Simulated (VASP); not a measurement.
# MnSe (F-43m) in VASP: vibrations by perturbation theory with LDA

Aim: the vibrations by perturbation theory of MnSe with LDA.

All numbers are computed with VASP 6.6.1; they aren't measurements. Logs are shortened: lines on timing, memory, paths and dates and some standing lists are left out, and cuts for length are marked.

## 1. The cell of the first run

The structure is cubic, space group F-43m (No. 216). Conventional cell: a = 5.066 Å, b = 5.066 Å, c = 5.066 Å, α = 90.00°, β = 90.00°, γ = 90.00°. Mn (site symmetry -43m) has 4 Se at 2.19 Å within 2.9 Å. Within 2.9 Å of Se (site symmetry -43m) lie 4 Mn at 2.19 Å.

## 2. Vibrations by perturbation theory, LDA

The input, INCAR:

```
ALGO = Normal ; EDIFF = 1E-8
ENCUT = 520 ; GGA = CA
IBRION = 8 ; ISIF = 2
ISMEAR = 0 ; LASPH = T
LCHARG = F ; LREAL = F
LWAVE = F ; NBANDS = 16
NELM = 60 ; NSW = 1
PREC = Accurate ; SIGMA = 0.2
```

The input, KPOINTS:

```
k-points
0
Gamma
  14 14 14
```

The input, POSCAR:

```
MnSe
1.0
    0.0000000000      2.5330209307      2.5330209307
    2.5330209307      0.0000000000      2.5330209307
    2.5330209307      2.5330209307      0.0000000000
Mn Se
1 1
Direct
    0.0000000000      0.0000000000      0.0000000000
    0.7500000000      0.7500000000      0.7500000000
```

Potentials or basis: VASP PAW LDA potentials, release 64 (Mn_pv, Se).

Command:

```
> cat potpaw_LDA.64/Mn_pv/POTCAR potpaw_LDA.64/Se/POTCAR > POTCAR
> mpirun -np 1 vasp_std > vasp.out
```

OUTCAR:

```text
EDIFF = 1E-8
   ENCUT = 520
   GGA = CA
   IBRION = 8
   ISIF = 2
   ISMEAR = 0
   LASPH = T
   LREAL = F
   NELM = 60
   NSW = 1
   PREC = Accurate

 ion  position               nearest neighbor table
   1  0.000  0.000  0.000-   2 2.19   2 2.19   2 2.19   2 2.19
   2  0.750  0.750  0.750-   1 2.19   1 2.19   1 2.19   1 2.19

  LATTYP: Found a face centered cubic cell.
 ALAT       =     5.0660418614

  Lattice vectors:

 A1 = (   0.0000000000,   2.5330209307,   2.5330209307)
 A2 = (   2.5330209307,   0.0000000000,   2.5330209307)
 A3 = (   2.5330209307,   2.5330209307,   0.0000000000)

Analysis of symmetry for initial positions (statically):
=====================================================================
 Subroutine PRICEL returns:
 Original cell was already a primitive cell.

 Routine SETGRP: Setting up the symmetry group for a
 face centered cubic supercell.

 Subroutine GETGRP returns: Found 24 space group operations
 (whereof 24 operations were pure point group operations)
 out of a pool of 48 trial point group operations.

The static configuration has the point symmetry T_d .

Analysis of symmetry for dynamics (positions and initial velocities):
=====================================================================
 Subroutine PRICEL returns:
 Original cell was already a primitive cell.

 Routine SETGRP: Setting up the symmetry group for a
 face centered cubic supercell.

 Subroutine GETGRP returns: Found 24 space group operations
 (whereof 24 operations were pure point group operations)
 out of a pool of 48 trial point group operations.

The dynamic configuration has the point symmetry T_d .

 Subroutine INISYM returns: Found 24 space group operations
 (whereof 24 operations are pure point group operations),
 and found     1 'primitive' translations

----------------------------------------------------------------------------------------

                                     Primitive cell

  volume of cell :      32.5047

  direct lattice vectors                    reciprocal lattice vectors
     0.000000000  2.533020931  2.533020931    -0.197392763  0.197392763  0.197392763
     2.533020931  0.000000000  2.533020931     0.197392763 -0.197392763  0.197392763
     2.533020931  2.533020931  0.000000000     0.197392763  0.197392763 -0.197392763

  length of vectors
     3.582232554  3.582232554  3.582232554     0.341894294  0.341894294  0.341894294

  position of ions in fractional coordinates (direct lattice)
     0.000000000  0.000000000  0.000000000
     0.750000000  0.750000000  0.750000000

  ion indices of the primitive-cell ions
   primitive index   ion index
                 1           1
                 2           2

----------------------------------------------------------------------------------------

 KPOINTS: k-points

Automatic generation of k-mesh.
 Grid dimensions read from file:
 generate k-points for:   14   14   14

 Generating k-lattice:

  Cartesian coordinates                     Fractional coordinates (reciprocal lattice)
    -0.014099483  0.014099483  0.014099483     0.071428571  0.000000000  0.000000000
     0.014099483 -0.014099483  0.014099483     0.000000000  0.071428571  0.000000000
     0.014099483  0.014099483 -0.014099483     0.000000000  0.000000000  0.071428571

  Length of vectors
     0.024421021  0.024421021  0.024421021

  Shift w.r.t. Gamma in fractional coordinates (k-lattice)
     0.000000000  0.000000000  0.000000000

 Subroutine IBZKPT returns following result:
 ===========================================

 Found    104 irreducible k-points:

 Following reciprocal coordinates:
            Coordinates               Weight
  0.000000  0.000000  0.000000      1.000000
  0.071429  0.000000  0.000000      8.000000
  0.142857  0.000000  0.000000      8.000000
  0.214286  0.000000  0.000000      8.000000
  0.285714  0.000000  0.000000      8.000000
  0.357143  0.000000  0.000000      8.000000
[... 16 lines left out ...]
  0.214286  0.142857  0.000000     24.000000
  0.285714  0.142857  0.000000     24.000000
 [... further k-points ...]
   k-points           NKPTS =    104   k-points in BZ     NKDIM =    104   number of bands    NBANDS=     16
   number of dos      NEDOS =    301   number of ions     NIONS =      2
   total plane-waves  NPLWV =  21952
   dimension x,y,z NGX =    28 NGY =   28 NGZ =   28
   dimension x,y,z NGXF=    56 NGYF=   56 NGZF=   56
   ions per type =               1   1
   NGX,Y,Z   is equivalent  to a cutoff of  12.99, 12.99, 12.99 a.u.
   NGXF,Y,Z  is equivalent  to a cutoff of  25.99, 25.99, 25.99 a.u.
 SYSTEM =  unknown system
   PREC   = accura    normal or accurate (medium, high low for compatibility)
   ISTART =      0    job   : 0-new  1-cont  2-samecut
   ICHARG =      2    charge: 1-file 2-atom 10-const
   ISPIN  =      1    spin polarized calculation?
   LNONCOLLINEAR =      F non collinear calculations
   LSORBIT =      F    spin-orbit coupling
   LASPH  =      T    aspherical Exc in radial PAW
   ENCUT  =  520.0 eV  38.22 Ry    6.18 a.u.   6.66  6.66  6.66*2*pi/ulx,y,z
   NELM   =     60;   NELMIN=  2; NELMDL= -5     # of ELM steps
   EDIFF  = 0.1E-07   stopping-criterion for ELM
   LREAL  =      F    real-space projection
   EDIFFG = 0.1E-06   stopping-criterion for IOM
   NSW    =      1    number of steps for IOM
   IBRION =      8    ionic relax: 0-MD 1-quasi-New 2-CG
   NFREE  =      0    steps in history (QN), initial steepest desc. (CG)
   ISIF   =      2    stress and relaxation
   ISYM   =      2    0-nonsym 1-usesym 2-fastsym
   POTIM  = 0.5000    time-step for ionic-motion
   TEBEG  =    0.0;   TEEND  =   0.0 temperature during run
   PSTRESS=    0.0 pullay stress
   NELECT =      19.0000    total number of electrons
   NUPDOWN=      -1.0000    fix difference up-down
   EMIN   =  10.00;   EMAX   =-10.00  energy-range for DOS
   EFERMI =   0.00;   METHOD = LEGACY
   ISMEAR =     0;   SIGMA  =   0.20  broadening in eV -4-tet -1-fermi 0-gaus
   EFERMI_NEDOS =   21; number of points for ismear=-14 and -15
   IALGO  =     38    algorithm
   IMIX   =      4    mixing-type and parameters
     AMIX     =   0.40;   BMIX     =  1.00
     AMIX_MAG =   1.60;   BMIX_MAG =  1.00
  volume/ion in A,a.u.               =      16.25       109.68
  Fermi-wavevector in a.u.,A,eV,Ry     =   1.368812  2.586680 25.492519  1.873647
  Thomas-Fermi vector in A             =   2.494743
   LORBIT       =      0    0 simple, 1 ext, 2 COOP (PROOUT), +10 PAW based schemes
   GGA     = CA    functional components
   LHFCALC =     F    Hartree Fock is set to
   AEXX    =    0.0000 exact exchange contribution
   IVDW    =     0    specifies the selected vdW correction
   LEPSILON=     F    determine dielectric tensor
   LRPA    =     F    only Hartree local field effects (RPA)
 non-spin polarized calculation
 Gauss-broadening in eV      SIGMA  =   0.20
  energy-cutoff  :      520.00
  volume of cell :       32.50
 maximum number of plane-waves:       897
   NGX = 13   NGY = 13   NGZ = 13

--------------------------------------- Ionic step        1  -------------------------------------------

 number of electron      19.0000013 magnetization

 Free energy of the ion-electron system (eV)
  ---------------------------------------------------
  ext. energy  EPLUGINS =         0.00000000
  ---------------------------------------------------
  free energy    TOTEN  =       -13.96596742 eV

  energy without entropy =      -13.91958788  energy(sigma->0) =      -13.94277765

 E-fermi :   6.9105     XC(G=0): -11.4972

 val. band max:        6.9018339231   @ k =  -0.2857   0.2143   0.0714
 cond. band min:       6.9209258080   @ k =  -0.2857   0.3571   0.0714
 fundamental gap:      0.0190918850
 Fermi energy:         6.9105446387

 k-point     1 :       0.0000    0.0000    0.0000
  band No.  band energies     occupation
      1     -40.2361      2.00000
      2     -40.2361      2.00000
      3     -40.2361      2.00000
      4      -8.6099      2.00000
      5       2.5936      2.00000
      6       2.5936      2.00000
[... 433 lines left out ...]
      3     -40.2396      2.00000
      4      -7.9080      2.00000
      5       1.3921      2.00000
      6       2.7237      2.00000
[... 8 lines left out ...]
     15      15.7439      0.00000
     16      16.7652      0.00000

 [... further k-points ...]

------------------------ aborting loop because EDIFF is reached ----------------------------------------

  FORCE on cell =-STRESS in cart. coord.  units (eV):
  Direction    XX          YY          ZZ          XY          YZ          ZX
  --------------------------------------------------------------------------------------
  -------------------------------------------------------------------------------------
  Total        2.1481584      2.1481584      2.1481584     -0.0000000      0.0000000      0.0000000
  in kB      105.8840516    105.8840516    105.8840516     -0.0000000      0.0000000      0.0000000
  external PRESSURE =     105.8840516 kB  Pullay stress =       0.0000000 kB

 VOLUME and BASIS-vectors are now :
 -----------------------------------------------------------------------------
  energy-cutoff  :      520.00
  volume of cell :       32.50
      direct lattice vectors                 reciprocal lattice vectors
     0.000000000  2.533020931  2.533020931    -0.197392763  0.197392763  0.197392763
     2.533020931  0.000000000  2.533020931     0.197392763 -0.197392763  0.197392763
     2.533020931  2.533020931  0.000000000     0.197392763  0.197392763 -0.197392763

 POSITION                                       TOTAL-FORCE (eV/Angst)
 -----------------------------------------------------------------------------------
      0.00000      0.00000      0.00000        -0.000000     -0.000000     -0.000000
      3.79953      3.79953      3.79953         0.000000      0.000000      0.000000
 -----------------------------------------------------------------------------------
    total drift:                               -0.000001     -0.000001     -0.000001

  FREE ENERGIE OF THE ION-ELECTRON SYSTEM (eV)
  ---------------------------------------------------
  free  energy   TOTEN  =       -13.9659674206 eV

  energy  without entropy=      -13.9195878830  energy(sigma->0) =      -13.94277765

[... ionic steps 2 to 3 ...]

--------------------------------------- Ionic step        4  -------------------------------------------

------------------------ aborting loop because EDIFF is reached ----------------------------------------

[... ionic steps 5 to 6 ...]

--------------------------------------- Ionic step        7  -------------------------------------------

 Free energy of the ion-electron system (eV)
  ---------------------------------------------------
  ---------------------------------------------------
  free energy    TOTEN  =        -0.07696190 eV

  energy without entropy =       -0.07696190

------------------------ aborting loop because EDIFF is reached ----------------------------------------

 INTERNAL STRAIN TENSOR  FOR ION    2  DIRECTION 1   (eV/Angst):
 -----------------------------------------------------------------------------
    -0.00331  0.00000  0.00000
     0.00000  0.00232 19.29380
     0.00000 19.29380  0.00232

 INTERNAL STRAIN TENSOR FOR ION    2 for displacements in x,y,z  (eV/Angst):
          X           Y           Z          XY          YZ          ZX
  --------------------------------------------------------------------------------
  x    -0.00000     0.00000     0.00000     0.00000    19.29380     0.00000
  y    -0.00000    -0.00000    -0.00000     0.00000     0.00000    19.29380
  z     0.00000     0.00000    -0.00000    19.29380     0.00000     0.00000

 SECOND DERIVATIVES (NOT SYMMETRIZED)
 ------------------------------------
               1X          1Y          1Z          2X          2Y          2Z
  1X   -17.093639    0.000000    0.000000   17.093639    0.000000    0.000000
  1Y     0.000000  -17.093639    0.000000    0.000000   17.093639    0.000000
  1Z     0.000000    0.000000  -17.093639    0.000000    0.000000   17.093639
  2X    17.037783    0.000000    0.000000  -17.037783    0.000000    0.000000
  2Y     0.000000   17.037783    0.000000    0.000000  -17.037783    0.000000
  2Z     0.000000    0.000000   17.037783    0.000000    0.000000  -17.037783

 Eigenvectors and eigenvalues of the dynamical matrix
 ----------------------------------------------------

   1 f  =   11.348118 THz    71.302331 2PiTHz  378.532486 cm-1    46.932026 meV
             X         Y         Z           dx          dy          dz
      0.000000  0.000000  0.000000    -0.768436    0.000000    0.000000
      3.799531  3.799531  3.799531     0.639926    0.000000    0.000000
[... 21 lines left out ...]
   6 f/i=    0.009132 THz     0.057380 2PiTHz    0.304619 cm-1     0.037768 meV
             X         Y         Z           dx          dy          dz
      0.000000  0.000000  0.000000     0.000000    0.000000   -0.639926
      3.799531  3.799531  3.799531     0.000000    0.000000   -0.768436

--------------------------------------------------------------------------------------------------------

 ELASTIC MODULI CONTR FROM IONIC RELAXATION (kBar)
 Direction    XX          YY          ZZ          XY          YZ          ZX
 --------------------------------------------------------------------------------
 XX          -0.0000     -0.0000      0.0000     -0.0000      0.0000      0.0000
 YY          -0.0000     -0.0000     -0.0000     -0.0000     -0.0000      0.0000
 ZZ           0.0000     -0.0000     -0.0000      0.0000     -0.0000      0.0000
 XY          -0.0000     -0.0000      0.0000  -1015.9349      0.0000      0.0000
 YZ           0.0000     -0.0000     -0.0000      0.0000  -1015.9349      0.0000
 ZX           0.0000      0.0000      0.0000      0.0000      0.0000  -1015.9349
 --------------------------------------------------------------------------------
```

Wall time 5.5 min (1 thread of Intel Xeon 6975P-C (Granite Rapids), shared host); peak memory 0.55 GiB.

Results:

| Item | Value |
| --- | --- |
| Highest phonon frequency at Γ, LO-TO splitting left out | 379 cm⁻¹ |

Phonon frequencies in cm⁻¹ (negative: imaginary):
| q point | frequencies |
| --- | --- |
| (0.000, 0.000, 0.000) | 0 0 0 379 379 379 |

Caveat: the cell stands under pressure or tension, which shifts response properties; the run has no spin polarisation. Spin polarisation is off, so any magnetic state and its effect on volume and gap are missing.
